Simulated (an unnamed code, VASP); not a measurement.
**One calculation of YbVCo4, two programs**

Contents of POSCAR:

```
YbVCo4
1.0
    0.0000000000      3.2900503400      3.2900503400
    3.2900503400      0.0000000000      3.2900503400
    3.2900503400      3.2900503400      0.0000000000
Co V Yb
4 1 1
Direct
    0.3741300000      0.3741300000      0.3741300000
    0.8776100000      0.3741300000      0.3741300000
    0.3741300000      0.3741300000      0.8776100000
    0.3741300000      0.8776100000      0.3741300000
    0.0000000000      0.0000000000      0.0000000000
    0.7500000000      0.7500000000      0.7500000000
```

INCAR.step1

```
  ALGO = Normal
  EDIFF = 1E-4
  ENCUT = 520
  GGA = PE
  ISMEAR = -1
  LASPH = T
  LCHARG = F
  LREAL = F
  LWAVE = T
  NBANDS = 46
  NELM = 100
  PREC = Accurate
  SIGMA = 0.1
```

The input INCAR.step2:

```
  ALGO = Normal
  EDIFF = 1E-6
  ENCUT = 520
  ISIF = 2
  ISMEAR = -1
  ISTART = 1
  LASPH = T
  LCHARG = T
  LELF = T
  LMIXTAU = T
  LREAL = F
  LVHAR = T
  LWAVE = F
  METAGGA = R2SCAN
  NBANDS = 46
  NELM = 100
  PREC = Accurate
  SIGMA = 0.1
```

File KPOINTS:

```
k-points
0
Gamma
  6 6 6
```

Input for the unnamed code:

```yaml
crystal:
  lattice:
    - [0.0, 3.29005034, 3.29005034]
    - [3.29005034, 0.0, 3.29005034]
    - [3.29005034, 3.29005034, 0.0]
  atoms:
    - { symbol: Co, position: [0.37413, 0.37413, 0.37413] }
    - { symbol: Co, position: [0.87761, 0.37413, 0.37413] }
    - { symbol: Co, position: [0.37413, 0.37413, 0.87761] }
    - { symbol: Co, position: [0.37413, 0.87761, 0.37413] }
    - { symbol: V, position: [0.0, 0.0, 0.0] }
    - { symbol: Yb, position: [0.75, 0.75, 0.75] }
kpoints:
  mp_grid: { grid: [6, 6, 6], shift: [0, 0, 0] }
  band_path:
    path:
      - [0.0, 0.0, 0.0]
      - [-0.5, -0.5, 0.0]
      - [-0.375, -0.375, 0.25]
      - [-0.375, 0.0, 0.375]
      - [0.0, 0.0, 0.0]
      - [0.0, 0.0, 0.5]
      - [-0.5, -0.25, 0.25]
      - [-0.5, -0.5, 0.0]
    npoints: 8
magnetization:
  spin_polarized: false
scf:
  occupations: { method: fermi_dirac }
  lower_state_search: "off"
  max_iter: 200
hamiltonian:
  pseudopotentials: { kind: paw }
  xc: r2scan
basis:
  ecutwfc: 500
  fft_grid_basis: typed
output:
  forces: true
  stress: true
  eigenvalues: true
  bader: true
  populations: true
  elf: true
  write_potential: true
  volumetric_format: npy
  dos:
    e_range: [-12, 8]
    de: 0.05
    projected: { site_lists: { Co: [Co], V: [V], Yb: [Yb] } }
checkpoint:
  read: saved_state
```

Alike in both runs: task single point; functional r2SCAN; k mesh 6 × 6 × 6; no spin polarisation.

|  | VASP | unnamed code |
| --- | --- | --- |
| version | VASP 6.6.1 | unnamed code |
| potentials or method | VASP PAW PBE potentials, release 64 (Co, V_sv, Yb) | PAW plane waves |
| plane-wave cutoff (eV) | 520 | 500 |
| occupations | fermi-dirac, width 0.1 eV | fermi-dirac |
| valence electrons in the cell | 73 | 105 |

```tsv
	VASP	unnamed code	unnamed code less VASP
pressure (GPa)	12.7	12.4	-0.32
rms of the force components (eV/Å)	0.084	0.086	+0.0026
```

VASP's potentials were made for PBE, not for r2SCAN. Atom by atom the forces differ by 0.003 eV/Å (rms over components). VASP's potentials hold 73 valence electrons a cell and the unnamed code's 105, so a difference there can come from the potentials and not from the codes.

Neither program's run includes spin-orbit coupling.
